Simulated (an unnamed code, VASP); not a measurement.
## GaN in VASP and in the unnamed code

```xyz
4
Lattice="3.1984 0.0000 0.0000 -1.5992 2.7699 0.0000 0.0000 0.0000 5.2112" Properties=species:S:1:pos:R:3 pbc="T T T"
Ga    0.0000    1.8466   -0.0043
Ga    1.5992    0.9233    2.6013
N     0.0000    1.8466    1.9585
N     1.5992    0.9233    4.5641
```

Change from the starting cell: volume scaled by 1.015, atoms relaxed by PAW.

Alike in both runs: functional PBEsol; k mesh 6 × 6 × 4; no spin polarisation.

The unnamed code relaxed the structure, and its values are those at the end. VASP's run is a single point on that final structure, the one shown.

|  | VASP | unnamed code |
| --- | --- | --- |
| version | VASP 6.6.1 | unnamed code |
| potentials or method | VASP PAW PBE potentials, release 64 (Ga_d, N) | PAW with the unnamed code's default frozen-core files, scalar-relativistic |
| plane-wave cutoff (eV) | 600 | 420 |
| occupations | gaussian, width 0.01 eV | fixed |
| valence electrons in the cell | 36 | 36 |

```csv
,VASP,unnamed code,unnamed code less VASP
pressure (GPa),-3.1,-2.7,+0.37
```

VASP's potentials were made for PBE, not for PBEsol. The unnamed code's warnings: stress scf threshold loose.

Run times:

- unnamed code: 4 s of wall time on 1 thread of an Intel Xeon Platinum 8259CL (Skylake/Cascade Lake), started by `dft run input.yaml --threads 1 --pin off --max-ram 3072MiB --backend cpu --events-out ev --progress --plain --runs-dir out`.

Each run was timed once on a host shared with other jobs, which can slow it. The unnamed code's time covers its whole relaxation, of 3 steps. The unnamed code was a development build.
